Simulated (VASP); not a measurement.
# SnO (I-4m2) in VASP: further runs

Aim: see how the results for SnO move with the level of theory and the settings. Levels: r2SCAN, PBE. Tasks: single point.

Everything below comes from runs of VASP 6.6.1. Logs are shortened: lines on timing, memory, paths and dates and some standing lists are left out, and cuts for length are marked.

## (1) The cell of the first run

Symmetry: I-4m2, No. 119, tetragonal system. Conventional cell: a = 3.830 Å, b = 3.830 Å, c = 5.397 Å, α = 90.00°, β = 90.00°, γ = 90.00°. Sn (site symmetry -4m2) has 4 O at 2.34 Å within 3.1 Å. Within 3.1 Å of O (site symmetry -4m2) lie 4 Sn at 2.34 Å.

## (2) Single point, r2SCAN (uniaxial z strain -0.3%)

POSCAR

```
SnO
1.0
    0.0000000000      2.7082147278      2.6987359763
    2.7082147278      0.0000000000      2.6987359763
    2.7082147278      2.7082147278      0.0000000000
Sn O
1 1
Direct
    0.0000000000      0.0000000000      0.0000000000
    0.2500000000      0.2500000000      0.2500000000
```

INCAR.step1

```
PREC = Accurate ; ENCUT = 660
ISMEAR = -1 ; SIGMA = 0.02
LREAL = False ; LASPH = True
NELM = 120 ; NBANDS = 17
GGA = PE ; ALGO = Normal
EDIFF = 1E-5 ; LWAVE = True
LCHARG = False ; GGA_COMPAT = False
```

INCAR.step2

```
PREC = Accurate ; ENCUT = 660
EDIFF = 1E-6 ; ISMEAR = -1
SIGMA = 0.02 ; LREAL = False
LASPH = True ; NELM = 120
ALGO = Normal ; ISIF = 2
LWAVE = False ; LCHARG = True
METAGGA = R2SCAN ; LMIXTAU = True
LELF = True ; LVHAR = True
NBANDS = 17 ; ISTART = 1
GGA_COMPAT = False
```

KPOINTS

```
Automatic mesh
0
Gamma
  8 8 8
```

Potentials or basis: VASP PAW PBE potentials, release 64 (Sn_d, O).

On the command line:

```
$ cat potpaw_PBE.64/Sn_d/POTCAR potpaw_PBE.64/O/POTCAR > POTCAR
$ cp INCAR.step1 INCAR
$ mpirun -np 1 vasp_std > vasp.out
$ cp INCAR.step2 INCAR
$ mpirun -np 1 vasp_std > vasp.out
```

OUTCAR:

```text
PREC = Accurate
   ENCUT = 660
   EDIFF = 1E-6
   ISMEAR = -1
   LREAL = False
   LASPH = True
   NELM = 120
   ISIF = 2
   METAGGA = R2SCAN
   ISTART = 1

 ion  position               nearest neighbor table
   1  0.000  0.000  0.000-   2 2.34   2 2.34   2 2.34   2 2.34
   2  0.250  0.250  0.250-   1 2.34   1 2.34   1 2.34   1 2.34

  LATTYP: Found a body centered tetragonal cell.
 ALAT       =     3.8299939979
 C/A-ratio  =     1.4092638149

  Lattice vectors:

 A1 = (   0.0000000000,  -2.7082147278,  -2.6987359763)
 A2 = (   0.0000000000,   2.7082147278,  -2.6987359763)
 A3 = (   2.7082147278,   0.0000000000,   2.6987359763)

Analysis of symmetry for initial positions (statically):
=====================================================================
 Subroutine PRICEL returns:
 Original cell was already a primitive cell.

 Routine SETGRP: Setting up the symmetry group for a
 body centered tetragonal supercell.

 Subroutine GETGRP returns: Found  8 space group operations
 (whereof  8 operations were pure point group operations)
 out of a pool of 16 trial point group operations.

The static configuration has the point symmetry D_2d.

Analysis of symmetry for dynamics (positions and initial velocities):
=====================================================================
 Subroutine PRICEL returns:
 Original cell was already a primitive cell.

 Routine SETGRP: Setting up the symmetry group for a
 body centered tetragonal supercell.

 Subroutine GETGRP returns: Found  8 space group operations
 (whereof  8 operations were pure point group operations)
 out of a pool of 16 trial point group operations.

The dynamic configuration has the point symmetry D_2d.

 Subroutine INISYM returns: Found  8 space group operations
 (whereof  8 operations are pure point group operations),
 and found     1 'primitive' translations

----------------------------------------------------------------------------------------

                                     Primitive cell

  volume of cell :      39.5874

  direct lattice vectors                    reciprocal lattice vectors
     0.000000000  2.708214728  2.698735976    -0.184623470  0.184623470  0.185271922
     2.708214728  0.000000000  2.698735976     0.184623470 -0.184623470  0.185271922
     2.708214728  2.708214728  0.000000000     0.184623470  0.184623470 -0.185271922

  length of vectors
     3.823297383  3.823297383  3.829993998     0.320152052  0.320152052  0.320152052

  position of ions in fractional coordinates (direct lattice)
     0.000000000  0.000000000  0.000000000
     0.250000000  0.250000000  0.250000000

  ion indices of the primitive-cell ions
   primitive index   ion index
                 1           1
                 2           2

----------------------------------------------------------------------------------------

 KPOINTS: Automatic mesh

Automatic generation of k-mesh.
 Grid dimensions read from file:
 generate k-points for:    8    8    8

 Generating k-lattice:

  Cartesian coordinates                     Fractional coordinates (reciprocal lattice)
    -0.023077934  0.023077934  0.023158990     0.125000000  0.000000000  0.000000000
     0.023077934 -0.023077934  0.023158990     0.000000000  0.125000000  0.000000000
     0.023077934  0.023077934 -0.023158990    -0.000000000 -0.000000000  0.125000000

  Length of vectors
     0.040019006  0.040019006  0.040019006

  Shift w.r.t. Gamma in fractional coordinates (k-lattice)
     0.000000000  0.000000000  0.000000000

 Subroutine IBZKPT returns following result:
 ===========================================

 Found     59 irreducible k-points:

 Following reciprocal coordinates:
            Coordinates               Weight
  0.000000  0.000000  0.000000      1.000000
  0.125000  0.000000  0.000000      8.000000
  0.250000  0.000000  0.000000      8.000000
  0.375000 -0.000000  0.000000      8.000000
  0.500000  0.000000  0.000000      4.000000
  0.125000  0.125000  0.000000      2.000000
[... 16 lines left out ...]
  0.250000  0.000000  0.125000     16.000000
  0.375000 -0.000000  0.125000     16.000000
 [... further k-points ...]
   k-points           NKPTS =     59   k-points in BZ     NKDIM =     59   number of bands    NBANDS=     17
   number of dos      NEDOS =    301   number of ions     NIONS =      2
   total plane-waves  NPLWV =  32768
   dimension x,y,z NGX =    32 NGY =   32 NGZ =   32
   dimension x,y,z NGXF=    64 NGYF=   64 NGZF=   64
   ions per type =               1   1
   NGX,Y,Z   is equivalent  to a cutoff of  13.91, 13.91, 13.89 a.u.
   NGXF,Y,Z  is equivalent  to a cutoff of  27.83, 27.83, 27.78 a.u.
 SYSTEM =  unknown system
   PREC   = accura    normal or accurate (medium, high low for compatibility)
   ISTART =      1    job   : 0-new  1-cont  2-samecut
   ICHARG =      0    charge: 1-file 2-atom 10-const
   ISPIN  =      1    spin polarized calculation?
   LNONCOLLINEAR =      F non collinear calculations
   LSORBIT =      F    spin-orbit coupling
   LASPH  =      T    aspherical Exc in radial PAW
   ENCUT  =  660.0 eV  48.51 Ry    6.96 a.u.   8.01  8.01  8.02*2*pi/ulx,y,z
   NELM   =    120;   NELMIN=  2; NELMDL=  0     # of ELM steps
   EDIFF  = 0.1E-05   stopping-criterion for ELM
   LREAL  =      F    real-space projection
   EDIFFG = 0.1E-04   stopping-criterion for IOM
   NSW    =      0    number of steps for IOM
   IBRION =     -1    ionic relax: 0-MD 1-quasi-New 2-CG
   NFREE  =      0    steps in history (QN), initial steepest desc. (CG)
   ISIF   =      2    stress and relaxation
   ISYM   =      2    0-nonsym 1-usesym 2-fastsym
   POTIM  = 0.5000    time-step for ionic-motion
   TEBEG  =    0.0;   TEEND  =   0.0 temperature during run
   PSTRESS=    0.0 pullay stress
   NELECT =      20.0000    total number of electrons
   NUPDOWN=      -1.0000    fix difference up-down
   EMIN   =  10.00;   EMAX   =-10.00  energy-range for DOS
   EFERMI =   0.00;   METHOD = LEGACY
   ISMEAR =    -1;   SIGMA  =   0.02  broadening in eV -4-tet -1-fermi 0-gaus
   EFERMI_NEDOS =   21; number of points for ismear=-14 and -15
   IALGO  =     38    algorithm
   IMIX   =      4    mixing-type and parameters
     AMIX     =   0.40;   BMIX     =  1.00
     AMIX_MAG =   1.60;   BMIX_MAG =  1.00
  volume/ion in A,a.u.               =      19.79       133.57
  Fermi-wavevector in a.u.,A,eV,Ry     =   1.303865  2.463948 23.130775  1.700064
  Thomas-Fermi vector in A             =   2.434839
   LORBIT       =      0    0 simple, 1 ext, 2 COOP (PROOUT), +10 PAW based schemes
   METAGGA = R2SCAN    functional components
   LHFCALC =     F    Hartree Fock is set to
   AEXX    =    0.0000 exact exchange contribution
   IVDW    =     0    specifies the selected vdW correction
   LEPSILON=     F    determine dielectric tensor
   LRPA    =     F    only Hartree local field effects (RPA)
 non-spin polarized calculation
  energy-cutoff  :      660.00
  volume of cell :       39.59
 maximum number of plane-waves:      1540
   NGX = 17   NGY = 17   NGZ = 17

 number of electron      20.0000001 magnetization

 Free energy of the ion-electron system (eV)
  ---------------------------------------------------
  ext. energy  EPLUGINS =         0.00000000
  ---------------------------------------------------
  free energy    TOTEN  =       -32.20475074 eV

  energy without entropy =      -32.20431432  energy(sigma->0) =      -32.20453253

 E-fermi :   6.1798     XC(G=0): -10.3027

 val. band max:        6.1784903644   @ k =  -0.2500   0.5000   0.2500
 cond. band min:       6.1819291635   @ k =  -0.2500   0.2500   0.5000
 fundamental gap:      0.0034387990
 Fermi energy:         6.1797763824

 k-point     1 :       0.0000    0.0000    0.0000
  band No.  band energies     occupation
      1     -16.4102      2.00000
      2     -16.4102      2.00000
      3     -16.4089      2.00000
      4     -16.3549      2.00000
      5     -16.3546      2.00000
      6     -14.1065      2.00000
[... 9 lines left out ...]
     16      18.0147      0.00000
     17      18.0839      0.00000

 k-point     2 :       0.1250    0.0000    0.0000
  band No.  band energies     occupation
      1     -16.4379      2.00000
      2     -16.4053      2.00000
      3     -16.4045      2.00000
      4     -16.3546      2.00000
      5     -16.3544      2.00000
      6     -14.0138      2.00000
[... 9 lines left out ...]
     16      17.4678      0.00000
     17      17.5811      0.00000

 k-point     3 :       0.2500    0.0000    0.0000
  band No.  band energies     occupation
      1     -16.5011      2.00000
      2     -16.3969      2.00000
      3     -16.3961      2.00000
      4     -16.3505      2.00000
      5     -16.3504      2.00000
      6     -13.7863      2.00000
[... 9 lines left out ...]
     16      17.1124      0.00000
     17      19.2412      0.00000

 k-point     4 :       0.3750   -0.0000    0.0000
  band No.  band energies     occupation
      1     -16.5595      2.00000
      2     -16.3940      2.00000
      3     -16.3933      2.00000
      4     -16.3411      2.00000
      5     -16.3406      2.00000
      6     -13.5507      2.00000
[... 9 lines left out ...]
     16      17.3936      0.00000
     17      19.5559      0.00000
[... 343 lines left out ...]
      1     -16.4527      2.00000
      2     -16.4001      2.00000
      3     -16.3991      2.00000
      4     -16.3587      2.00000
      5     -16.3513      2.00000
      6     -13.9842      2.00000
[... 9 lines left out ...]
     16      18.7936      0.00000
     17      18.8590      0.00000

 k-point    23 :       0.2500    0.0000    0.1250
  band No.  band energies     occupation
      1     -16.5031      2.00000
      2     -16.3920      2.00000
      3     -16.3895      2.00000
      4     -16.3604      2.00000
      5     -16.3467      2.00000
      6     -13.8038      2.00000
[... 9 lines left out ...]
     16      18.6500      0.00000
     17      19.4206      0.00000

 k-point    24 :       0.3750   -0.0000    0.1250
  band No.  band energies     occupation
      1     -16.5570      2.00000
      2     -16.3905      2.00000
      3     -16.3850      2.00000
      4     -16.3537      2.00000
      5     -16.3388      2.00000
      6     -13.5713      2.00000
[... 9 lines left out ...]
     16      18.4327      0.00000
     17      20.0358      0.00000

 [... further k-points ...]

------------------------ aborting loop because EDIFF is reached ----------------------------------------

  FORCE on cell =-STRESS in cart. coord.  units (eV):
  Direction    XX          YY          ZZ          XY          YZ          ZX
  --------------------------------------------------------------------------------------
  -------------------------------------------------------------------------------------
  Total        0.1233910      0.1233910      0.1236502      0.0000000      0.0000000      0.0000000
  in kB        4.9938720      4.9938720      5.0043621      0.0000000      0.0000000      0.0000000
  external PRESSURE =       4.9973687 kB  Pullay stress =       0.0000000 kB

 VOLUME and BASIS-vectors are now :
 -----------------------------------------------------------------------------
  energy-cutoff  :      660.00
  volume of cell :       39.59
      direct lattice vectors                 reciprocal lattice vectors
     0.000000000  2.708214728  2.698735976    -0.184623470  0.184623470  0.185271922
     2.708214728  0.000000000  2.698735976     0.184623470 -0.184623470  0.185271922
     2.708214728  2.708214728  0.000000000     0.184623470  0.184623470 -0.185271922

 POSITION                                       TOTAL-FORCE (eV/Angst)
 -----------------------------------------------------------------------------------
      0.00000      0.00000      0.00000         0.000000      0.000000      0.000000
      1.35411      1.35411      1.34937        -0.000000     -0.000000     -0.000000
 -----------------------------------------------------------------------------------
    total drift:                               -0.000000     -0.000000     -0.000000

  FREE ENERGIE OF THE ION-ELECTRON SYSTEM (eV)
  ---------------------------------------------------
  free  energy   TOTEN  =       -32.2047507362 eV

  energy  without entropy=      -32.2043143200  energy(sigma->0) =      -32.20453253
```

Wall time 2.2 min (1 thread of Intel Xeon (Emerald Rapids), shared host); peak memory 0.22 GiB.

Results:

* Free energy: -32.2048 eV
* Pressure: 0.5 GPa
* Band gap on the k mesh: zero (bands 10 and 11 overlap by 0.20 eV)

Caveat: the cell differs from its parent crystal (uniaxial z strain -0.3%); the structure was generated, so it needn't be the stable form of SnO; semilocal functionals underestimate gaps, and a narrow one can read as zero; the PAW data sets were made with another functional, which shifts forces and pressure a little; spin-orbit coupling is left out, which moves the levels of the heavy elements.

(Continued in part 2 of 2.)

The gap in the log of VASP goes by the Fermi energy; the results here count the filled bands.